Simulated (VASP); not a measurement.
A run of VASP 6.6.1:

File INCAR:

```
SYSTEM = ZrC
PREC = Accurate
ENCUT = 600
EDIFF = 1E-6
ISMEAR = 0
SIGMA = 0.2
LREAL = .False.
LASPH = .True.
NELM = 120
ALGO = Normal
ISIF = 2
LWAVE = .False.
LCHARG = .False.
GGA = PE
NBANDS = 24
GGA_COMPAT = .False.
```

KPOINTS

```
regular mesh
0
Gamma
  6 6 4
  0 0 0
```

POSCAR

```
ZrC
1.0
    3.3616351433      0.0000000000      0.0000000000
   -1.6808175717      2.9112614324      0.0000000000
    0.0000000000      0.0000000000      5.3294896503
Zr C
2 2
Direct
    0.3333333333      0.6666666667      0.2500000000
    0.6666666667      0.3333333333      0.7500000000
    0.0000000000      0.0000000000      0.0000000000
    0.0000000000      0.0000000000      0.5000000000
```

Potentials or basis: VASP PAW PBE potentials, release 64 (Zr_sv, C).

The run is started by

```sh
$ cat potpaw_PBE.64/Zr_sv/POTCAR potpaw_PBE.64/C/POTCAR > POTCAR
$ mpirun -np 1 vasp_std > vasp.out
```

Hardware: 1 thread of Intel(R) Xeon(R) Processor (Emerald Rapids) (shared host).

**Question.** How long does it take, and how much memory?

**Answer.** Run time: 35 s on 1 thread of Intel(R) Xeon(R) Processor (Emerald Rapids), with other jobs on the host, peak memory 0.19 GiB. Counts: scf iterations 13, k points 21.
